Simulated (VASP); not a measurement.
Wanted: the native input for a VASP 6.6.1 run.

```
Task                   : relaxation of cell and atoms
Functional             : PBE
Potentials or basis    : VASP PAW PBE potentials, release 64 (Si, F)
Cutoff                 : 600 eV
k mesh                 : 6 × 6 × 5
Occupations            : gaussian, width 0.2 eV
Spin                   : no spin polarisation
Dipole correction      : no
Further INCAR settings : ALGO = Normal; EDIFF = 1e-07; IBRION = 2; EDIFFG = -0.08; NSW = 36; ISIF = 3
```

The structure of SiF2 lies in POSCAR:

```
SiF2
1.0
    3.7157569300      0.0000000000      0.0000000000
   -1.8578784600      3.2179398900      0.0000000000
    0.0000000000      0.0000000000      3.9692059800
Si F
1 2
Direct
    0.0000000000      0.0000000000      0.5000000000
    0.3333333300      0.6666666700      0.5000000000
    0.6666666700      0.3333333300      0.5000000000
```

The cell was generated, and may not be a known phase.

The input as run:

INCAR

```
PREC     = Accurate       # precision mode
ENCUT    = 600            # plane-wave cutoff, eV
EDIFF    = 1E-7           # SCF threshold, eV
ISMEAR   = 0              # smearing method
SIGMA    = 0.2            # smearing width, eV
LREAL    = False          # projectors in reciprocal space
LASPH    = True           # aspherical terms in the spheres
NELM     = 120            # most SCF steps
ALGO     = Normal         # electronic algorithm
ISIF     = 3              # what is computed and relaxed
LWAVE    = False          # write WAVECAR
LCHARG   = False          # write CHGCAR
GGA      = PE             # functional
IBRION   = 2              # ionic algorithm
NSW      = 36             # ionic steps
EDIFFG   = -0.08          # ionic threshold
GGA_COMPAT= False        
NELMIN   = 4
```

KPOINTS

```
Automatic mesh
0
Gamma
  6 6 5
```

Potentials or basis: VASP PAW PBE potentials, release 64 (Si, F).

Run with:

```sh
$ cat potpaw_PBE.64/Si/POTCAR potpaw_PBE.64/F/POTCAR > POTCAR
$ mpirun -np 1 vasp_std > vasp.out
```

Results of the run:

The relaxed volume is 10.02 Å³/atom and the relaxed cell is a = 3.735 Å, b = 3.735 Å, c = 2.489 Å, α = 90.00°, β = 90.00°, γ = 120.00°. The space group after relaxing (to 0.1 Å) is P6/mmm (No. 191). The energy gained by relaxing is 446.8 meV/atom, the ionic steps are 16 and the pressure after relaxing is -0.6 GPa. The band gap on the k mesh is 3.04 eV (least direct gap 3.22 eV).

Caveat: the volume moved by over 15 % at a fixed basis, so the end points are rough.

Wall time 3.1 min on 1 thread of Intel Xeon 8481C, on a shared host, peak memory 0.18 GiB.
